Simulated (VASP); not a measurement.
Wanted: the native input for a VASP 6.6.1 run.

```
Task                   : single point
Functional             : PBE
Potentials or basis    : VASP PAW PBE potentials, release 64 (Ra_sv, H)
Cutoff                 : 500 eV
k mesh                 : 8 × 8 × 8
Occupations            : gaussian, width 0.05 eV
Spin                   : no spin polarisation
Dipole correction      : no
Further INCAR settings : ALGO = Normal; EDIFF = 1e-06; NBANDS = 13
```

The structure of RaH2 lies in POSCAR:

```
RaH2
1.0
   -2.3485261897      2.3485261897      3.3150582311
    2.3485261897     -2.3485261897      3.3150582311
    2.3485261897      2.3485261897     -3.3150582311
Ra H
1 2
Direct
    0.0000000000      0.0000000000      0.0000000000
    0.7500000000      0.2500000000      0.5000000000
    0.2500000000      0.7500000000      0.5000000000
```

The input as run:

INCAR

```
PREC = Accurate
ENCUT = 500
EDIFF = 1E-6
ISMEAR = 0
SIGMA = 0.05
LREAL = False
LASPH = True
NELM = 120
ALGO = Normal
ISIF = 2
LWAVE = False
LCHARG = False
GGA = PE
NBANDS = 13
GGA_COMPAT = False
```

KPOINTS

```
Automatic mesh
0
Gamma
  8 8 8
```

Potentials or basis: VASP PAW PBE potentials, release 64 (Ra_sv, H).

Run with:

```bash
$ cat potpaw_PBE.64/Ra_sv/POTCAR potpaw_PBE.64/H/POTCAR > POTCAR
$ mpirun -np 1 vasp_std > vasp.out
```

It gave:

```yaml
Pressure: -1.0 GPa
Band_gap_on_the_k_mesh: 1.65 eV (least direct gap 2.00 eV)
```

Caveat: spin-orbit coupling is left out, which moves the levels of the heavy elements.

It took 2 min on 1 thread of Intel Xeon 8259CL, on a shared host, peak memory 0.25 GiB.
